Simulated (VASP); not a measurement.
Write the native input for VASP 6.6.1 that does the following.

- Task: relaxation of shape and atoms at fixed volume
- Functional: PBE
- Potentials or basis: VASP PAW PBE potentials, release 64 (Mg, Cd, Se)
- Cutoff: 600 eV
- k mesh: 6 × 6 × 4
- Occupations: gaussian, width 0.02 eV
- Spin: no spin polarisation
- Dipole correction: no
- Further INCAR settings: ALGO = Normal; EDIFF = 1e-07; IBRION = 2; EDIFFG = -0.01; NSW = 50; ISIF = 4

The structure of MgCd3Se4 lies in POSCAR:

```
MgCd3Se4
1.0
    4.3970916568      0.0000000000      0.0000000000
    0.0000000000      4.3970916568      0.0000000000
    0.0000000000      0.0000000000     12.3589235840
Mg Cd Se
1 3 4
Direct
    0.5000000000      0.5000000000      0.5000000000
    0.0000000000      0.0000000000      0.7448596801
    0.5000000000      0.5000000000      0.0000000000
    0.0000000000      0.0000000000      0.2551403199
    0.5000000000      0.0000000000      0.1275267726
    0.0000000000      0.5000000000      0.3831927341
    0.5000000000      0.0000000000      0.6168072659
    0.0000000000      0.5000000000      0.8724732274
```

The input as run:

INCAR

```
SYSTEM = MgCd3Se4
  PREC = Accurate
  ENCUT = 600
  EDIFF = 1E-7
  ISMEAR = 0
  SIGMA = 0.02
  LREAL = .False.
  LASPH = .True.
  NELM = 60
  ALGO = Normal
  ISIF = 4
  LWAVE = .False.
  LCHARG = .False.
  GGA = PE
  IBRION = 2
  NSW = 50
  EDIFFG = -0.01
```

KPOINTS

```
Automatic mesh
0
Gamma
  6 6 4
  0 0 0
```

Potentials or basis: VASP PAW PBE potentials, release 64 (Mg, Cd, Se).

Launch:

```sh
$ cat potpaw_PBE.64/Mg/POTCAR potpaw_PBE.64/Cd/POTCAR potpaw_PBE.64/Se/POTCAR > POTCAR
$ mpirun -np 1 vasp_std > vasp.out
```

It gave:

```
Energy gained by relaxing    : 0.0 meV/atom
Ionic steps                  : 2
Pressure after relaxing      : -1.1 GPa
Largest force after relaxing : 0.008 eV/Å
Band gap on the k mesh       : 0.84 eV
```

It took 5 min on 1 thread of Intel(R) Xeon(R) 6975P-C (Granite Rapids), with other jobs on the host, peak memory 0.55 GiB.
